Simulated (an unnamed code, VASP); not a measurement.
**Re in VASP and in the unnamed code**

```
Re
1.0
     0.00000    2.56727    2.56727
     2.56727    0.00000    2.56727
     2.56727    2.56727    0.00000
Re
2
Cartesian
  2.5673 2.5673 2.5673
  3.8509 3.8509 3.8509
```

Alike in both runs: task relaxation of cell and atoms; functional PBEsol; k mesh 6 × 6 × 6; occupations gaussian, width 0.1 eV; no spin polarisation.

```csv
,VASP,unnamed code
version,VASP 6.6.1,unnamed code
potentials or method,"VASP PAW PBE potentials, release 64 (Re_sv_GW), cutoff 560 eV","scalar-relativistic, plane waves, PAW"
valence electrons in the cell,30,30
```

```csv
,VASP,unnamed code,unnamed code less VASP
"gap on the k mesh at the Fermi level, each at its own relaxed structure (eV)",none,none,-
relaxed volume (Å³/atom),21.69,21.89,+0.205
relaxed length of the cell vector where the two differ most in proportion (Å),3.944,3.956,+0.0124
```

VASP's potentials were made for PBE, not for PBEsol. A gap of «none» marks a metal or a gap that the smearing closes.

Neither program's run includes spin-orbit coupling. Noted on VASP's run: the volume moved by over 15 %.
